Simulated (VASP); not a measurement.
A run of VASP 6.6.1 is set up as follows.

INCAR

```
SYSTEM = LuH2
PREC = Accurate
ENCUT = 600
EDIFF = 1E-6
ISMEAR = 1
SIGMA = 0.15
LREAL = .FALSE.
LASPH = .TRUE.
NELM = 120
ALGO = Normal
ISIF = 2
LWAVE = .FALSE.
LCHARG = .FALSE.
GGA = PS
NBANDS = 20
GGA_COMPAT = .FALSE.
```

KPOINTS

```
regular mesh
0
G
  12 12 12
  0 0 0
```

Contents of POSCAR:

```
LuH2
1.0
    0.0000000000      2.5414174621      2.5414174621
    2.5414174621      0.0000000000      2.5414174621
    2.5414174621      2.5414174621      0.0000000000
Lu H
1 2
Direct
    0.0000000000      0.0000000000      0.0000000000
    0.2500000000      0.2500000000      0.2500000000
    0.7500000000      0.7500000000      0.7500000000
```

Potentials or basis: VASP PAW PBE potentials, release 64 (Lu, H).

Launch:

```bash
$ cat potpaw_PBE.64/Lu/POTCAR potpaw_PBE.64/H/POTCAR > POTCAR
$ mpirun -np 1 vasp_std > vasp.out
```

(1) Estimate the band gap on the k mesh.

(2) Estimate the pressure.

Answers

(1) zero (an odd number of electrons rules out a gap without spin polarisation).

(2) -6.1 GPa.

Caveat: the cell stands under tension; the PAW data sets were made with another functional, which shifts forces and pressure a little; spin-orbit coupling is left out, which moves the levels of the heavy elements; an odd number of electrons without spin polarisation forces a metal; a magnetic or distorted state may lie lower.

The PBEsol single point behind this (3 atoms in its input) took 51 s on one MPI rank of Intel Xeon 8481C. The host was shared, so the time is rough.
